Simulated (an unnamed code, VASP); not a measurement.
**Ga4P4CO: VASP beside the unnamed code**

```
Ga P C O
1.0
     7.76242    0.00000    0.00000
    -3.88121    6.72245    0.00000
     0.00000    0.00000   18.39681
Ga P C O
4 4 1 1
Direct
  0.16667 0.33333 0.23900
  0.16667 0.83333 0.23900
  0.66667 0.33333 0.23900
  0.66667 0.83333 0.23900
  0.33333 0.16667 0.21743
  0.33333 0.66667 0.21743
  0.83333 0.16667 0.21743
  0.83333 0.66667 0.21743
  0.46132 0.53868 0.40207
  0.53868 0.46132 0.40207
```

Alike in both runs: task single point; functional PBE; dispersion D3(BJ); k mesh 6 × 6 × 1; occupations gaussian, width 0.05 eV; no spin polarisation.

|  | VASP | unnamed code |
| --- | --- | --- |
| version | VASP 6.6.1 | unnamed code |
| potentials or method | VASP PAW PBE potentials, release 64 (Ga_d, P, C, O) | scalar-relativistic, plane waves, PAW |
| plane-wave cutoff (eV) | 520 | 420 |
| valence electrons in the cell | 82 | 82 |

|  | VASP | unnamed code | unnamed code less VASP |
| --- | --- | --- | --- |
| gap on the k mesh at the Fermi level (eV) | 1.78 | 1.77 | -0.010 |
| least direct gap on the mesh (eV) | 2.10 | 2.10 | -0.005 |
| rms of the force components (eV/Å) | 4.449 | 4.146 | -0.3030 |

Atom by atom the forces differ by 0.303 eV/Å (rms over components).

Noted on VASP's run: the standard files for N, O and F lose accuracy on very short bonds.

Time and hardware:

|  | VASP | unnamed code |
| --- | --- | --- |
| wall time | not given | 78 s |
| run on | 1 core | 1 thread |
| processor | Intel Xeon 8259CL | Arm Neoverse V1 |
| launch command | `mpirun -np 1 vasp_std > vasp.out` | `dft run input.yaml --threads 1 --pin off --max-ram 3072MiB --backend cpu --events-out ev --progress --plain --runs-dir out` |

Each run was timed once on a shared host, so it is rough. A run may also have computed things that aren't shown. The unnamed code was a development build.
